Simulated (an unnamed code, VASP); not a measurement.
One calculation of Ba, two programs

File INCAR:

```
SYSTEM = Ba
PREC = Accurate
ENCUT = 600
EDIFF = 1E-6
ISMEAR = -1
SIGMA = 0.1
LREAL = .False.
LASPH = .True.
NELM = 80
ALGO = Normal
ISIF = 3
LWAVE = .False.
LCHARG = .False.
GGA = B5
ALDAX = 1.0
AGGAX = 1.0
AGGAC = 1.0
ALDAC = 0.0
IVDW = 12
VDW_S6 = 1.0
VDW_S8 = 2.6996
VDW_A1 = 0.4298
VDW_A2 = 4.2359
IBRION = 2
NSW = 100
EDIFFG = -0.03
```

The input KPOINTS:

```
Automatic mesh
0
Gamma
  8 8 9
  0 0 0
```

Contents of POSCAR:

```
Ba
1.0
    3.9996500000      0.0000000000      0.0000000000
    0.0000000000      3.9996500000      0.0000000000
    0.0000000000      0.0000000000      3.6055390000
Ba
1
Direct
    0.5000000000      0.5000000000      0.5000000000
```

Input for the unnamed code:

```yaml
crystal:
  lattice:
    - [3.99965, 0.0, 0.0]
    - [0.0, 3.99965, 0.0]
    - [0.0, 0.0, 3.605539]
  atoms:
    - { symbol: Ba, position: [0.5, 0.5, 0.5] }
kpoints:
  mp_grid:
    grid: [8, 8, 9]
hamiltonian:
  xc: blyp
  dispersion: d3bj
scf:
  occupations:
    method: fermi_dirac
relax:
  f_tol: 0.03
  max_steps: 100
  cell: {}
```

Alike in both runs: task relaxation of cell and atoms; functional BLYP; dispersion D3(BJ); k mesh 8 × 8 × 9; no spin polarisation.

|  | VASP | unnamed code |
| --- | --- | --- |
| version | VASP 6.6.1 | unnamed code |
| potentials or method | VASP PAW PBE potentials, release 64 (Ba_sv), cutoff 600 eV | plane waves, PAW |
| occupations | fermi-dirac, width 0.1 eV | fermi-dirac |
| valence electrons in the cell | 10 | 10 |

```tsv
	VASP	unnamed code	unnamed code less VASP
relaxed volume (Å³/atom)	57.04	55.40	-1.639
relaxed length of the cell vector where the two differ most in proportion (Å)	3.850	3.811	-0.0390
```

VASP's potentials were made for PBE, not for BLYP.

Spin-orbit coupling is off throughout.
